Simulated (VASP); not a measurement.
Crystal: Zn.

```
Zn
1.0
     0.00000    1.99063    1.99063
     1.99063    0.00000    1.99063
     1.99063    1.99063    0.00000
Zn
1
Cartesian
  0.0000 0.0000 0.0000
```

This isn't the form of Zn at room conditions, which is hcp.

Base run:

```yaml
Program: VASP 6.6.1
Functional: HSE06
Potentials_or_basis: VASP PAW PBE potentials, release 64 (Zn)
Cutoff: 520 eV
k_mesh: 8 × 8 × 8
Occupations: fermi-dirac, width 0.05 eV
Spin: no spin polarisation
```

Its results: band gap on the k mesh zero (bands 6 and 7 overlap by 3.99 eV); pressure -2.1 GPa.

Problem. The run is repeated on the same cell with these changes: functional from HSE06 to PBE0. What comes out?

Solution. Band gap on the k mesh zero (bands 6 and 7 overlap by 4.51 eV); pressure -2.6 GPa.

Caveats: the PAW data sets were made with another functional, which shifts forces and pressure a little.

Wall times: PBE0 single point, 18 min; HSE06 single point, 18 min. They ran on one MPI rank of AMD EPYC 9R45 (Zen 5). Launch command: `mpirun -np 1 vasp_std > vasp.out`. This isn't a like-for-like benchmark. The hosts were shared, so the times are rough.
